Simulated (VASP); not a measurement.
# CmAs (Fm-3m) in VASP: single point with PBE

Aim: the single point of CmAs with PBE.

All numbers are computed with VASP 6.6.1; they aren't measurements. Logs are shortened: lines on timing, memory, paths and dates and some standing lists are left out, and cuts for length are marked.

## (1) The cell of the first run

It takes space group Fm-3m (No. 225, cubic). Conventional cell: a = 5.929 Å, b = 5.929 Å, c = 5.929 Å, α = 90.00°, β = 90.00°, γ = 90.00°. Cm (site symmetry m-3m) has 6 As at 2.96 Å within 3.9 Å. Within 3.9 Å of As (site symmetry m-3m) lie 6 Cm at 2.96 Å.

## (2) Single point, PBE, collinear spin

POSCAR

```
CmAs
1.0
    0.0000000000      2.9647267631      2.9647267631
    2.9647267631      0.0000000000      2.9647267631
    2.9647267631      2.9647267631      0.0000000000
Cm As
1 1
Direct
    0.5000000000      0.5000000000      0.5000000000
    0.0000000000      0.0000000000      0.0000000000
```

INCAR.step1

```
SYSTEM = CmAs
PREC = Accurate
ENCUT = 520
EDIFF = 1E-7
ISMEAR = 0
SIGMA = 0.05
LREAL = .False.
LASPH = .True.
NELM = 150
ALGO = Fast
ISIF = 2
LWAVE = .False.
LCHARG = .True.
ISPIN = 2
MAGMOM = 7.38 0
LMAXMIX = 6
GGA = PE
NBANDS = 22
```

KPOINTS.step1

```
Automatic mesh
0
Gamma
  10 10 10
  0 0 0
```

INCAR.step2

```
SYSTEM = CmAs
PREC = Accurate
ENCUT = 520
EDIFF = 1E-7
ISMEAR = -5
SIGMA = 0.05
LREAL = .False.
LASPH = .True.
NELM = 150
ALGO = Fast
ISIF = 2
LWAVE = .False.
LCHARG = .False.
ISPIN = 2
MAGMOM = 7.38 0
LORBIT = 10
LMAXMIX = 6
GGA = PE
NEDOS = 2001
ICHARG = 11
```

KPOINTS.step2

```
Automatic mesh
0
Gamma
  15 15 15
  0 0 0
```

Potentials or basis: VASP PAW PBE potentials, release 64 (Cm, As).

Run with:

```
cat potpaw_PBE.64/Cm/POTCAR potpaw_PBE.64/As/POTCAR > POTCAR
cp INCAR.step1 INCAR
cp KPOINTS.step1 KPOINTS
mpirun -np 1 vasp_std > vasp.out
cp INCAR.step2 INCAR
cp KPOINTS.step2 KPOINTS
mpirun -np 1 vasp_std > vasp.out
```

OUTCAR:

```text
SYSTEM = CmAs
   PREC = Accurate
   ENCUT = 520
   EDIFF = 1E-7
   ISMEAR = -5
   LREAL = .False.
   LASPH = .True.
   NELM = 150
   ISIF = 2
   ISPIN = 2
   LORBIT = 10
   GGA = PE
   ICHARG = 11

 ion  position               nearest neighbor table
   1  0.500  0.500  0.500-   2 2.96   2 2.96   2 2.96   2 2.96   2 2.96   2 2.96
   2  0.000  0.000  0.000-   1 2.96   1 2.96   1 2.96   1 2.96   1 2.96   1 2.96

  LATTYP: Found a face centered cubic cell.
 ALAT       =     5.9294535262

  Lattice vectors:

 A1 = (   0.0000000000,   2.9647267631,   2.9647267631)
 A2 = (   2.9647267631,   0.0000000000,   2.9647267631)
 A3 = (   2.9647267631,   2.9647267631,   0.0000000000)

Analysis of symmetry for initial positions (statically):
=====================================================================
 Subroutine PRICEL returns:
 Original cell was already a primitive cell.

 Routine SETGRP: Setting up the symmetry group for a
 face centered cubic supercell.

 Subroutine GETGRP returns: Found 48 space group operations
 (whereof 48 operations were pure point group operations)
 out of a pool of 48 trial point group operations.

The static configuration has the point symmetry O_h .

Analysis of symmetry for dynamics (positions and initial velocities):
=====================================================================
 Subroutine PRICEL returns:
 Original cell was already a primitive cell.

 Routine SETGRP: Setting up the symmetry group for a
 face centered cubic supercell.

 Subroutine GETGRP returns: Found 48 space group operations
 (whereof 48 operations were pure point group operations)
 out of a pool of 48 trial point group operations.

The dynamic configuration has the point symmetry O_h .

Analysis of structural, dynamic, and magnetic symmetry:
=====================================================================
 Subroutine PRICEL returns:
 Original cell was already a primitive cell.

 Routine SETGRP: Setting up the symmetry group for a
 face centered cubic supercell.

 Subroutine GETGRP returns: Found 48 space group operations
 (whereof 48 operations were pure point group operations)
 out of a pool of 48 trial point group operations.

The overall configuration has the point symmetry O_h .

 Subroutine INISYM returns: Found 48 space group operations
 (whereof 48 operations are pure point group operations),
 and found     1 'primitive' translations

----------------------------------------------------------------------------------------

                                     Primitive cell

  volume of cell :      52.1176

  direct lattice vectors                    reciprocal lattice vectors
     0.000000000  2.964726763  2.964726763    -0.168649606  0.168649606  0.168649606
     2.964726763  0.000000000  2.964726763     0.168649606 -0.168649606  0.168649606
     2.964726763  2.964726763  0.000000000     0.168649606  0.168649606 -0.168649606

  length of vectors
     4.192756797  4.192756797  4.192756797     0.292109686  0.292109686  0.292109686

  position of ions in fractional coordinates (direct lattice)
     0.500000000  0.500000000  0.500000000
     0.000000000  0.000000000  0.000000000

  ion indices of the primitive-cell ions
   primitive index   ion index
                 1           1
                 2           2

----------------------------------------------------------------------------------------

 KPOINTS: Automatic mesh

Automatic generation of k-mesh.
 Grid dimensions read from file:
 generate k-points for:   15   15   15

 Generating k-lattice:

  Cartesian coordinates                     Fractional coordinates (reciprocal lattice)
    -0.011243307  0.011243307  0.011243307     0.066666667  0.000000000  0.000000000
     0.011243307 -0.011243307  0.011243307     0.000000000  0.066666667  0.000000000
     0.011243307  0.011243307 -0.011243307     0.000000000  0.000000000  0.066666667

  Length of vectors
     0.019473979  0.019473979  0.019473979

  Shift w.r.t. Gamma in fractional coordinates (k-lattice)
     0.000000000  0.000000000  0.000000000

 TETIRR: Found    484 inequivalent tetrahedra from    20250

 Subroutine IBZKPT returns following result:
 ===========================================

 Found    120 irreducible k-points:

 Following reciprocal coordinates:
            Coordinates               Weight
  0.000000  0.000000  0.000000      1.000000
  0.066667  0.000000  0.000000      8.000000
  0.133333  0.000000  0.000000      8.000000
  0.200000  0.000000  0.000000      8.000000
  0.266667  0.000000  0.000000      8.000000
  0.333333  0.000000  0.000000      8.000000
[... 16 lines left out ...]
  0.133333  0.133333  0.000000      6.000000
  0.200000  0.133333  0.000000     24.000000
 [... further k-points ...]
   k-points           NKPTS =    120   k-points in BZ     NKDIM =    120   number of bands    NBANDS=     19
   number of dos      NEDOS =   2001   number of ions     NIONS =      2
   total plane-waves  NPLWV =  32768
   dimension x,y,z NGX =    32 NGY =   32 NGZ =   32
   dimension x,y,z NGXF=    64 NGYF=   64 NGZF=   64
   ions per type =               1   1
   NGX,Y,Z   is equivalent  to a cutoff of  12.69, 12.69, 12.69 a.u.
   NGXF,Y,Z  is equivalent  to a cutoff of  25.38, 25.38, 25.38 a.u.
 SYSTEM =  CmAs
   PREC   = accura    normal or accurate (medium, high low for compatibility)
   ISTART =      0    job   : 0-new  1-cont  2-samecut
   ICHARG =     11    charge: 1-file 2-atom 10-const
   ISPIN  =      2    spin polarized calculation?
   LNONCOLLINEAR =      F non collinear calculations
   LSORBIT =      F    spin-orbit coupling
   LASPH  =      T    aspherical Exc in radial PAW
   ENCUT  =  520.0 eV  38.22 Ry    6.18 a.u.   7.80  7.80  7.80*2*pi/ulx,y,z
   NELM   =    150;   NELMIN=  2; NELMDL=  0     # of ELM steps
   EDIFF  = 0.1E-06   stopping-criterion for ELM
   LREAL  =      F    real-space projection
   EDIFFG = 0.1E-05   stopping-criterion for IOM
   NSW    =      0    number of steps for IOM
   IBRION =     -1    ionic relax: 0-MD 1-quasi-New 2-CG
   NFREE  =      0    steps in history (QN), initial steepest desc. (CG)
   ISIF   =      2    stress and relaxation
   ISYM   =      2    0-nonsym 1-usesym 2-fastsym
   POTIM  = 0.5000    time-step for ionic-motion
   TEBEG  =    0.0;   TEEND  =   0.0 temperature during run
   PSTRESS=    0.0 pullay stress
   NELECT =      23.0000    total number of electrons
   NUPDOWN=      -1.0000    fix difference up-down
   EMIN   =  10.00;   EMAX   =-10.00  energy-range for DOS
   EFERMI =   0.00;   METHOD = LEGACY
   ISMEAR =    -5;   SIGMA  =   0.05  broadening in eV -4-tet -1-fermi 0-gaus
   EFERMI_NEDOS =   21; number of points for ismear=-14 and -15
   IALGO  =     68    algorithm
   IMIX   =      4    mixing-type and parameters
     AMIX     =   0.40;   BMIX     =  1.00
     AMIX_MAG =   1.60;   BMIX_MAG =  1.00
  volume/ion in A,a.u.               =      26.06       175.85
  Fermi-wavevector in a.u.,A,eV,Ry     =   1.246396  2.355347 21.136697  1.553503
  Thomas-Fermi vector in A             =   2.380575
   LORBIT       =     10    0 simple, 1 ext, 2 COOP (PROOUT), +10 PAW based schemes
   GGA     = PE    functional components
   LHFCALC =     F    Hartree Fock is set to
   AEXX    =    0.0000 exact exchange contribution
   IVDW    =     0    specifies the selected vdW correction
   LEPSILON=     F    determine dielectric tensor
   LRPA    =     F    only Hartree local field effects (RPA)
 spin polarized calculation
 RMM-DIIS sequential band-by-band and
 Fermi weights with tetrahedron method with Bloechl corrections
  energy-cutoff  :      520.00
  volume of cell :       52.12
 maximum number of plane-waves:      1422

 number of electron      23.0000001 magnetization       6.9710610

 Free energy of the ion-electron system (eV)
  ---------------------------------------------------
  ext. energy  EPLUGINS =         0.00000000
  ---------------------------------------------------
  free energy    TOTEN  =       -25.06835935 eV

  energy without entropy =      -25.06835935  energy(sigma->0) =      -25.06835935

 E-fermi :   7.4231     XC(G=0): -10.4662

 val. band max:        7.4902078965   @ k =   0.1333   0.1333   0.0000
 cond. band min:       7.3896085202   @ k =  -0.4667   0.4667   0.0000
 fundamental gap:     -0.1005993763
 Fermi energy:         7.4230517613

 spin component 1

 k-point     1 :       0.0000    0.0000    0.0000
  band No.  band energies     occupation
      1     -44.5446      1.00000
      2     -14.2613      1.00000
      3     -14.2613      1.00000
      4     -14.2593      1.00000
      5      -3.7838      1.00000
      6       4.2762      1.00000
[... 11 lines left out ...]
     18       8.4472      0.00000
     19       9.3529      0.00000
[... 485 lines left out ...]
 k-point    24 :       0.2000    0.1333    0.0000
  band No.  band energies     occupation
      1     -44.5427      1.00000
      2     -14.3475      1.00000
      3     -14.2857      1.00000
      4     -14.2820      1.00000
      5      -3.3217      1.00000
      6       4.0046      1.00000
[... 11 lines left out ...]
     18       9.7933      0.00000
     19      10.6818      0.00000

 [... further k-points ...]

 spin component 2

 k-point     1 :       0.0000    0.0000    0.0000
  band No.  band energies     occupation
      1     -40.8317      1.00000
      2     -11.5471      1.00000
      3     -11.5471      1.00000
      4     -11.5471      1.00000
      5      -3.7264      1.00000
      6       6.5949      1.00000
[... 11 lines left out ...]
     18      10.0621      0.00000
     19      10.3392      0.00000
[... 485 lines left out ...]
 k-point    24 :       0.2000    0.1333    0.0000
  band No.  band energies     occupation
      1     -40.8291      1.00000
      2     -11.6778      1.00000
      3     -11.5801      1.00000
      4     -11.5749      1.00000
      5      -3.2401      1.00000
      6       4.9964      1.00000
[... 11 lines left out ...]
     18      10.7902      0.00000
     19      11.6132      0.00000

 [... further k-points ...]
[... 5 lines left out ...]
  --------------------------------------------------------------------------------------
  -------------------------------------------------------------------------------------
  Total       -0.1297172     -0.1297172     -0.1297172     -0.0000000      0.0000000     -0.0000000
  in kB       -3.9877159     -3.9877159     -3.9877159     -0.0000000      0.0000000     -0.0000000
  external PRESSURE =      -3.9877159 kB  Pullay stress =       0.0000000 kB

 VOLUME and BASIS-vectors are now :
 -----------------------------------------------------------------------------
  energy-cutoff  :      520.00
  volume of cell :       52.12
      direct lattice vectors                 reciprocal lattice vectors
     0.000000000  2.964726763  2.964726763    -0.168649606  0.168649606  0.168649606
     2.964726763  0.000000000  2.964726763     0.168649606 -0.168649606  0.168649606
     2.964726763  2.964726763  0.000000000     0.168649606  0.168649606 -0.168649606

 POSITION                                       TOTAL-FORCE (eV/Angst)
 -----------------------------------------------------------------------------------
      2.96473      2.96473      2.96473         0.000000     -0.000000     -0.000000
      0.00000      0.00000      0.00000        -0.000000      0.000000      0.000000
 -----------------------------------------------------------------------------------
    total drift:                               -0.000000     -0.000000      0.000000

  FREE ENERGIE OF THE ION-ELECTRON SYSTEM (eV)
  ---------------------------------------------------
  free  energy   TOTEN  =       -25.0683593493 eV

  energy  without entropy=      -25.0683593493  energy(sigma->0) =      -25.06835935

 total charge

# of ion       s       p       d       f       tot
--------------------------------------------------
    1        2.153   6.258   0.722   6.986  16.119
    2        1.209   1.631   0.018   0.000   2.857
--------------------------------------------------
tot          3.362   7.889   0.740   6.986  18.976

 magnetization (x)

# of ion       s       p       d       f       tot
--------------------------------------------------
    1        0.020  -0.106   0.165   6.665   6.743
    2       -0.010  -0.088   0.009   0.000  -0.089
--------------------------------------------------
tot          0.010  -0.194   0.174   6.665   6.654
```

Run time: 6.3 min. Hardware: 1 thread of Intel Xeon Platinum 8559C (Emerald Rapids), shared host; peak memory 0.37 GiB.

What came out:

- Net moment: 6.97 μB per cell
- Site moments: Cm +6.74; As -0.09 μB
- Valence electrons inside the program's atomic spheres: Cm 16.12; As 2.86

Levels at points of the mesh, in eV from the Fermi level:
Spin up:
```tsv
k point	band 11	band 12	band 13	band 14	band 15	band 16	band 17	band 18	band 19
(0.00, 0.00, 0.00)	-2.60	-2.60	0.93	0.93	0.93	1.02	1.02	1.02	1.93
```
Spin down:
```
           k point  band 4  band 5  band 6  band 7  band 8  band 9  band 10  band 11  band 12  band 13
(0.00, 0.00, 0.00)  -18.97  -11.15   -0.83   -0.83   -0.83    0.86     1.34     1.34     1.34     1.90
```

Caveat: the magnetic or orbital state may not be the lowest; spin-orbit coupling is left out, which moves the levels of the heavy elements.
